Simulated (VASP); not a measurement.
A run of VASP 6.6.1 is set up as follows.

Contents of INCAR:

```
  PREC = Accurate
  ENCUT = 840
  EDIFF = 1E-6
  ISMEAR = 0
  SIGMA = 0.1
  LREAL = False
  LASPH = True
  NELM = 120
  ALGO = Normal
  ISIF = 2
  LWAVE = False
  LCHARG = False
  GGA = PE
  NBANDS = 15
  GGA_COMPAT = False
```

KPOINTS

```
regular mesh
0
Gamma
  8 8 8
```

Contents of POSCAR:

```
MgO
1.0
    0.0000000000      2.1050000000      2.1050000000
    2.1050000000      0.0000000000      2.1050000000
    2.1050000000      2.1050000000      0.0000000000
Mg O
1 1
Direct
    0.0000000000      0.0000000000      0.0000000000
    0.5000000000      0.5000000000      0.5000000000
```

Potentials or basis: VASP PAW PBE potentials, release 64 (Mg_sv, O).

Command:

```bash
$ cat potpaw_PBE.64/Mg_sv/POTCAR potpaw_PBE.64/O/POTCAR > POTCAR
$ mpirun -np 1 vasp_std > vasp.out
```

Task: Predict the pressure.

Result: 5.0 GPa.

Task: Estimate the band gap on the k mesh.

Result: 4.75 eV.

Caveat: the cell stands under pressure. A hybrid or GW would open this gap; PBE tends to underestimate it.

Timing: the PBE single point behind this (2 atoms in its input) took 12 s (wall time) on one MPI rank of AMD EPYC 7R13 (Zen 3). The host was shared with other jobs.
